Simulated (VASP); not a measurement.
## PbSe2: single point with r2SCAN

The system is PbSe2.

```
CELL_PARAMETERS angstrom
6.62296 0.00000 0.00000
0.00000 6.62296 0.00000
0.00000 0.00000 4.23627
ATOMIC_POSITIONS crystal
Pb 0.00000 0.00000 0.00000
Pb 0.50000 0.50000 0.50000
Se 0.30350 0.30350 0.00000
Se 0.19650 0.80350 0.50000
Se 0.80350 0.19650 0.50000
Se 0.69650 0.69650 0.00000
```

```json
{"Program": "VASP 6.6.1", "Task": "single point", "Functional": "r2SCAN", "Potentials or basis": "VASP PAW PBE potentials, release 64 (Pb_d, Se)", "Cutoff": "550 eV", "k mesh": "4 × 4 × 6", "Occupations": "fermi-dirac, width 0.02 eV", "Spin": "no spin polarisation", "Dipole correction": "no", "Further INCAR settings": "ALGO = Normal; EDIFF = 1e-06; NBANDS = 35"}
```

- Pressure: 0.1 GPa
- Band gap on the k mesh: zero (bands 26 and 27 overlap by 0.02 eV)

Forces in eV/Å, atoms in the order of the input:
```
Pb   0.000  0.000  0.000
Pb   0.000  0.000  0.000
Se  -0.002 -0.002  0.000
Se   0.002 -0.002  0.000
Se  -0.002  0.002  0.000
Se   0.002  0.002  0.000
```

Levels at points of the mesh, in eV from the Fermi level:
```tsv
k point	band 23	band 24	band 25	band 26	band 27	band 28	band 29	band 30
(0.00, 0.00, 0.00)	-0.61	-0.61	-0.11	-0.11	0.49	1.10	3.06	3.06
(0.50, 0.00, 0.00)	-0.51	-0.51	-0.16	-0.16	0.26	0.26	3.71	3.71
(0.50, 0.50, 0.00)	-0.67	-0.67	-0.57	-0.57	0.36	0.36	4.14	4.14
(0.00, 0.00, 0.50)	-0.98	-0.98	-0.80	-0.80	0.68	0.68	5.74	5.74
(0.50, 0.00, 0.50)	-0.51	-0.51	-0.26	-0.26	1.24	1.24	3.13	3.13
(0.50, 0.50, 0.50)	-0.49	-0.49	-0.38	-0.38	0.22	0.22	5.33	5.33
```

Run time: 12 min on 1 thread of Oxide Virtual Turin-like Processor (shared host), peak memory 0.38 GiB.

Caveat: the structure was generated, so it needn't be the stable form of PbSe2; semilocal functionals underestimate gaps, and a narrow one can read as zero; the PAW data sets were made with another functional, which shifts forces and pressure a little; spin-orbit coupling is left out, which moves the levels of the heavy elements.
